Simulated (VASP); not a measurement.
# Zn5O3 (P6/mmm) in VASP: single point with PBE

Aim: the single point of Zn5O3 with PBE.

All numbers are computed with VASP 6.6.1; they aren't measurements. Logs are shortened: lines on timing, memory, paths and dates and some standing lists are left out, and cuts for length are marked.

## 1. The cell of the first run

Symmetry: P6/mmm, No. 191, hexagonal system. Conventional cell: a = 5.490 Å, b = 5.490 Å, c = 5.730 Å, α = 90.00°, β = 90.00°, γ = 120.00°. Zn (site symmetry 3m) has 1 O at 1.73 Å and 1 Zn at 2.27 Å within 2.3 Å. Zn (site symmetry 6/mmm) has 2 O at 2.86 Å and 12 Zn at 3.37 Å within 3.8 Å. O (site symmetry -6m2) has 2 Zn at 1.73 Å within 2.3 Å. Within 3.8 Å of O (site symmetry 6/mmm) lie 14 Zn at 2.86 to 3.61 Å and 6 O at 3.17 Å.

The cell was generated, and may not be a known phase.

## 2. Single point, PBE

INCAR

```
  PREC = Accurate
  ENCUT = 600
  EDIFF = 1E-6
  ISMEAR = 0
  SIGMA = 0.2
  LREAL = F
  LASPH = T
  NELM = 120
  ALGO = Normal
  ISIF = 2
  LWAVE = F
  LCHARG = F
  GGA = PE
  NBANDS = 49
  GGA_COMPAT = F
```

KPOINTS

```
regular mesh
0
Gamma
  4 4 3
```

POSCAR

```
Zn5O3
1.0
    5.4897898443      0.0000000000      0.0000000000
   -2.7448949221      4.7542974666      0.0000000000
    0.0000000000      0.0000000000      5.7297482246
Zn O
5 3
Direct
    0.3333333333      0.6666666667      0.6977018508
    0.6666666667      0.3333333333      0.6977018508
    0.6666666667      0.3333333333      0.3022981492
    0.3333333333      0.6666666667      0.3022981492
    0.0000000000      0.0000000000      0.5000000000
    0.3333333333      0.6666666667      0.0000000000
    0.6666666667      0.3333333333      0.0000000000
    0.0000000000      0.0000000000      0.0000000000
```

Potentials or basis: VASP PAW PBE potentials, release 64 (Zn, O).

On the command line:

```sh
> cat potpaw_PBE.64/Zn/POTCAR potpaw_PBE.64/O/POTCAR > POTCAR
> mpirun -np 1 vasp_std > vasp.out
```

OUTCAR:

```text
PREC = Accurate
   ENCUT = 600
   EDIFF = 1E-6
   ISMEAR = 0
   LREAL = F
   LASPH = T
   NELM = 120
   ISIF = 2
   GGA = PE

 ion  position               nearest neighbor table
   1  0.333  0.667  0.698-   6 1.73   4 2.27
   2  0.667  0.333  0.698-   7 1.73   3 2.27
   3  0.667  0.333  0.302-   7 1.73   2 2.27
   4  0.333  0.667  0.302-   6 1.73   1 2.27
   5  0.000  0.000  0.500-
   6  0.333  0.667  0.000-   1 1.73   4 1.73
   7  0.667  0.333  0.000-   2 1.73   3 1.73
   8  0.000  0.000  0.000-

  LATTYP: Found a hexagonal cell.
 ALAT       =     5.4897898443
 C/A-ratio  =     1.0437099392

  Lattice vectors:

 A1 = (   5.4897898443,   0.0000000000,   0.0000000000)
 A2 = (  -2.7448949221,   4.7542974666,   0.0000000000)
 A3 = (   0.0000000000,   0.0000000000,   5.7297482246)

Analysis of symmetry for initial positions (statically):
=====================================================================
 Subroutine PRICEL returns:
 Original cell was already a primitive cell.

 Routine SETGRP: Setting up the symmetry group for a
 hexagonal supercell.

 Subroutine GETGRP returns: Found 24 space group operations
 (whereof 24 operations were pure point group operations)
 out of a pool of 24 trial point group operations.

The static configuration has the point symmetry D_6h.

Analysis of symmetry for dynamics (positions and initial velocities):
=====================================================================
 Subroutine PRICEL returns:
 Original cell was already a primitive cell.

 Routine SETGRP: Setting up the symmetry group for a
 hexagonal supercell.

 Subroutine GETGRP returns: Found 24 space group operations
 (whereof 24 operations were pure point group operations)
 out of a pool of 24 trial point group operations.

The dynamic configuration has the point symmetry D_6h.

 Subroutine INISYM returns: Found 24 space group operations
 (whereof 24 operations are pure point group operations),
 and found     1 'primitive' translations

----------------------------------------------------------------------------------------

                                     Primitive cell

  volume of cell :     149.5470

  direct lattice vectors                    reciprocal lattice vectors
     5.489789844  0.000000000  0.000000000     0.182156335  0.105168009  0.000000000
    -2.744894922  4.754297467  0.000000000     0.000000000  0.210336019  0.000000000
     0.000000000  0.000000000  5.729748225     0.000000000  0.000000000  0.174527739

  length of vectors
     5.489789844  5.489789844  5.729748225     0.210336019  0.210336019  0.174527739

  position of ions in fractional coordinates (direct lattice)
     0.333333333  0.666666667  0.697701851
     0.666666667  0.333333333  0.697701851
     0.666666667  0.333333333  0.302298149
     0.333333333  0.666666667  0.302298149
     0.000000000  0.000000000  0.500000000
     0.333333333  0.666666667  0.000000000
     0.666666667  0.333333333  0.000000000
     0.000000000  0.000000000  0.000000000

  ion indices of the primitive-cell ions
   primitive index   ion index
                 1           1
                 2           2
                 3           3
                 4           4
                 5           5
                 6           6
                 7           7
                 8           8

----------------------------------------------------------------------------------------

 KPOINTS: regular mesh

Automatic generation of k-mesh.
 Grid dimensions read from file:
 generate k-points for:    4    4    3

 Generating k-lattice:

  Cartesian coordinates                     Fractional coordinates (reciprocal lattice)
     0.045539084  0.026292002  0.000000000     0.250000000 -0.000000000  0.000000000
     0.000000000  0.052584005  0.000000000     0.000000000  0.250000000  0.000000000
     0.000000000  0.000000000  0.058175913     0.000000000  0.000000000  0.333333333

  Length of vectors
     0.052584005  0.052584005  0.058175913

  Shift w.r.t. Gamma in fractional coordinates (k-lattice)
     0.000000000  0.000000000  0.000000000

 Subroutine IBZKPT returns following result:
 ===========================================

 Found      8 irreducible k-points:

 Following reciprocal coordinates:
            Coordinates               Weight
  0.000000  0.000000  0.000000      1.000000
  0.250000  0.000000  0.000000      6.000000
  0.500000  0.000000  0.000000      3.000000
  0.250000  0.250000  0.000000      6.000000
  0.000000  0.000000  0.333333      2.000000
  0.250000  0.000000  0.333333     12.000000
  0.500000  0.000000  0.333333      6.000000
  0.250000  0.250000  0.333333     12.000000
   k-points           NKPTS =      8   k-points in BZ     NKDIM =      8   number of bands    NBANDS=     49
   number of dos      NEDOS =    301   number of ions     NIONS =      8
   total plane-waves  NPLWV = 110592
   dimension x,y,z NGX =    48 NGY =   48 NGZ =   48
   dimension x,y,z NGXF=    96 NGYF=   96 NGZF=   96
   ions per type =               5   3
   NGX,Y,Z   is equivalent  to a cutoff of  14.54, 14.54, 13.93 a.u.
   NGXF,Y,Z  is equivalent  to a cutoff of  29.07, 29.07, 27.85 a.u.
 SYSTEM =  unknown system
   PREC   = accura    normal or accurate (medium, high low for compatibility)
   ISTART =      0    job   : 0-new  1-cont  2-samecut
   ICHARG =      2    charge: 1-file 2-atom 10-const
   ISPIN  =      1    spin polarized calculation?
   LNONCOLLINEAR =      F non collinear calculations
   LSORBIT =      F    spin-orbit coupling
   LASPH  =      T    aspherical Exc in radial PAW
   ENCUT  =  600.0 eV  44.10 Ry    6.64 a.u.  10.96 10.96 11.44*2*pi/ulx,y,z
   NELM   =    120;   NELMIN=  2; NELMDL= -5     # of ELM steps
   EDIFF  = 0.1E-05   stopping-criterion for ELM
   LREAL  =      F    real-space projection
   EDIFFG = 0.1E-04   stopping-criterion for IOM
   NSW    =      0    number of steps for IOM
   IBRION =     -1    ionic relax: 0-MD 1-quasi-New 2-CG
   NFREE  =      0    steps in history (QN), initial steepest desc. (CG)
   ISIF   =      2    stress and relaxation
   ISYM   =      2    0-nonsym 1-usesym 2-fastsym
   POTIM  = 0.5000    time-step for ionic-motion
   TEBEG  =    0.0;   TEEND  =   0.0 temperature during run
   PSTRESS=    0.0 pullay stress
   NELECT =      78.0000    total number of electrons
   NUPDOWN=      -1.0000    fix difference up-down
   EMIN   =  10.00;   EMAX   =-10.00  energy-range for DOS
   EFERMI =   0.00;   METHOD = LEGACY
   ISMEAR =     0;   SIGMA  =   0.20  broadening in eV -4-tet -1-fermi 0-gaus
   EFERMI_NEDOS =   21; number of points for ismear=-14 and -15
   IALGO  =     38    algorithm
   IMIX   =      4    mixing-type and parameters
     AMIX     =   0.40;   BMIX     =  1.00
     AMIX_MAG =   1.60;   BMIX_MAG =  1.00
  volume/ion in A,a.u.               =      18.69       126.15
  Fermi-wavevector in a.u.,A,eV,Ry     =   1.317793  2.490267 23.627580  1.736578
  Thomas-Fermi vector in A             =   2.447809
   LORBIT       =      0    0 simple, 1 ext, 2 COOP (PROOUT), +10 PAW based schemes
   GGA     = PE    functional components
   LHFCALC =     F    Hartree Fock is set to
   AEXX    =    0.0000 exact exchange contribution
   IVDW    =     0    specifies the selected vdW correction
   LEPSILON=     F    determine dielectric tensor
   LRPA    =     F    only Hartree local field effects (RPA)
 non-spin polarized calculation
 Gauss-broadening in eV      SIGMA  =   0.20
  energy-cutoff  :      600.00
  volume of cell :      149.55
 maximum number of plane-waves:      5020
 NGX is ok and might be reduce to    48

 number of electron      78.0000029 magnetization

 Free energy of the ion-electron system (eV)
  ---------------------------------------------------
  ext. energy  EPLUGINS =         0.00000000
  ---------------------------------------------------
  free energy    TOTEN  =       -18.93456497 eV

  energy without entropy =      -18.76054339  energy(sigma->0) =      -18.84755418

 E-fermi :  -0.5090     XC(G=0):  -9.2191

 val. band max:       -0.5193324816   @ k =   0.2500   0.0000   0.0000
 cond. band min:      -0.4961766568   @ k =   0.2500   0.0000   0.3333
 fundamental gap:      0.0231558248
 Fermi energy:        -0.5090061491

 k-point     1 :       0.0000    0.0000    0.0000
  band No.  band energies     occupation
      1     -17.8945      2.00000
      2     -17.6201      2.00000
      3     -15.6930      2.00000
      4      -7.9439      2.00000
      5      -7.8862      2.00000
      6      -7.5124      2.00000
[... 41 lines left out ...]
     48       5.7236      0.00000
     49       7.0535      0.00000

 k-point     2 :       0.2500    0.0000    0.0000
  band No.  band energies     occupation
      1     -17.8568      2.00000
      2     -17.6541      2.00000
      3     -15.7015      2.00000
      4      -7.9367      2.00000
      5      -7.8937      2.00000
      6      -7.5140      2.00000
[... 41 lines left out ...]
     48       6.2600      0.00000
     49       6.8020      0.00000

 k-point     3 :       0.5000    0.0000    0.0000
  band No.  band energies     occupation
      1     -17.7966      2.00000
      2     -17.7102      2.00000
      3     -15.7103      2.00000
      4      -7.9250      2.00000
      5      -7.9057      2.00000
      6      -7.5157      2.00000
[... 41 lines left out ...]
     48       6.7230      0.00000
     49       6.7257      0.00000

 k-point     4 :       0.2500    0.2500    0.0000
  band No.  band energies     occupation
      1     -17.7980      2.00000
      2     -17.7088      2.00000
      3     -15.7105      2.00000
      4      -7.9249      2.00000
      5      -7.9057      2.00000
      6      -7.5396      2.00000
[... 145 lines left out ...]
     48       5.6705      0.00000
     49       7.8841      0.00000

 k-point     7 :       0.5000    0.0000    0.3333
  band No.  band energies     occupation
      1     -17.7725      2.00000
      2     -17.6866      2.00000
      3     -15.7062      2.00000
      4      -8.6740      2.00000
      5      -8.6426      2.00000
      6      -7.3643      2.00000
[... 41 lines left out ...]
     48       6.4151      0.00000
     49       6.5274      0.00000

 k-point     8 :       0.2500    0.2500    0.3333
  band No.  band energies     occupation
      1     -17.7738      2.00000
      2     -17.6852      2.00000
      3     -15.7064      2.00000
      4      -8.6756      2.00000
      5      -8.6413      2.00000
      6      -7.3970      2.00000
[... 41 lines left out ...]
     48       6.9789      0.00000
     49       7.1945      0.00000

------------------------ aborting loop because EDIFF is reached ----------------------------------------

  FORCE on cell =-STRESS in cart. coord.  units (eV):
  Direction    XX          YY          ZZ          XY          YZ          ZX
  --------------------------------------------------------------------------------------
  -------------------------------------------------------------------------------------
  Total        0.3808795      0.3808795      1.3158965      0.0000000     -0.0000000      0.0000000
  in kB        4.0805680      4.0805680     14.0979088      0.0000000     -0.0000000      0.0000000
  external PRESSURE =       7.4196816 kB  Pullay stress =       0.0000000 kB

 VOLUME and BASIS-vectors are now :
 -----------------------------------------------------------------------------
  energy-cutoff  :      600.00
  volume of cell :      149.55
      direct lattice vectors                 reciprocal lattice vectors
     5.489789844  0.000000000  0.000000000     0.182156335  0.105168009  0.000000000
    -2.744894922  4.754297467  0.000000000     0.000000000  0.210336019  0.000000000
     0.000000000  0.000000000  5.729748225     0.000000000  0.000000000  0.174527739

 POSITION                                       TOTAL-FORCE (eV/Angst)
 -----------------------------------------------------------------------------------
     -0.00000      3.16953      3.99766        -0.000000      0.000000     -0.153521
      2.74489      1.58477      3.99766        -0.000000     -0.000000     -0.153521
      2.74489      1.58477      1.73209         0.000000     -0.000000      0.153521
     -0.00000      3.16953      1.73209         0.000000     -0.000000      0.153521
      0.00000      0.00000      2.86487         0.000000     -0.000000      0.000000
     -0.00000      3.16953      0.00000         0.000000     -0.000000      0.000000
      2.74489      1.58477      0.00000        -0.000000      0.000000      0.000000
      0.00000      0.00000      0.00000         0.000000     -0.000000      0.000000
 -----------------------------------------------------------------------------------
    total drift:                               -0.000000      0.000000      0.000000

  FREE ENERGIE OF THE ION-ELECTRON SYSTEM (eV)
  ---------------------------------------------------
  free  energy   TOTEN  =       -18.9345649741 eV

  energy  without entropy=      -18.7605433886  energy(sigma->0) =      -18.84755418
```

It took 1.8 min on 1 thread of Intel Xeon 8481C, shared host; peak memory 0.33 GiB.

Results:

```
Free energy            : -18.9346 eV
Pressure               : 0.7 GPa
Largest force          : 0.154 eV/Å
Band gap on the k mesh : zero (bands 39 and 40 overlap by 0.15 eV)
```

Forces on the atoms (eV/Å):
```
Zn   0.000  0.000 -0.154
Zn   0.000  0.000 -0.154
Zn   0.000  0.000  0.154
Zn   0.000  0.000  0.154
Zn   0.000  0.000  0.000
O    0.000  0.000  0.000
O    0.000  0.000  0.000
O    0.000  0.000  0.000
```

Caveat: the k points lie up to 0.37 Å⁻¹ apart; semilocal functionals underestimate gaps, and a narrow one can read as zero.

The gap in the log of VASP goes by the Fermi energy; the results here count the filled bands.